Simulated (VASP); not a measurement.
Here is a VASP 6.6.1 calculation.

Contents of INCAR:

```
SYSTEM = ZnO
  ALGO = Normal
  EDIFF = 1E-6
  ENCUT = 600
  GGA = PE
  GGA_COMPAT = .False.
  ISIF = 2
  ISMEAR = 0
  LASPH = .True.
  LCHARG = .False.
  LREAL = .False.
  LWAVE = .False.
  NBANDS = 26
  NELM = 120
  PREC = Accurate
  SIGMA = 0.01
```

The input KPOINTS:

```
k-points
0
Gamma
  8 8 4
  0 0 0
```

File POSCAR:

```
ZnO
1.0
    3.2199992200      0.0000000000      0.0000000000
   -1.6099996100      2.7886011300      0.0000000000
    0.0000000000      0.0000000000      5.2000000000
Zn O
2 2
Direct
    0.3333333300      0.6666666700      0.0000000000
    0.6666666700      0.3333333300      0.5000000000
    0.3333333300      0.6666666700      0.3750000000
    0.6666666700      0.3333333300      0.8750000000
```

Potentials or basis: VASP PAW PBE potentials, release 64 (Zn, O).

The run is started by

```sh
$ cat potpaw_PBE.64/Zn/POTCAR potpaw_PBE.64/O/POTCAR > POTCAR
$ mpirun -np 1 vasp_std > vasp.out
```

Q: What does it give for the band gap on the k mesh?

A: 0.81 eV.

Q: What does it give for the pressure?

A: 8.9 GPa.

Q: Predict the largest force.

A: 0.158 eV/Å.

Stress tensor (GPa, compression positive):
```
 8.17  0.00  0.00
 0.00  8.17  0.00
 0.00  0.00 10.40
```

Caveat: the cell stands under pressure. Expect the measured gap to be larger: semilocal functionals such as PBE lack the derivative discontinuity.

Timing: a run of the PBE single point behind this (4 atoms in its input) took 34 s (wall time) on one MPI rank of Intel Xeon 8481C. The host was shared with other jobs, which can slow a run.
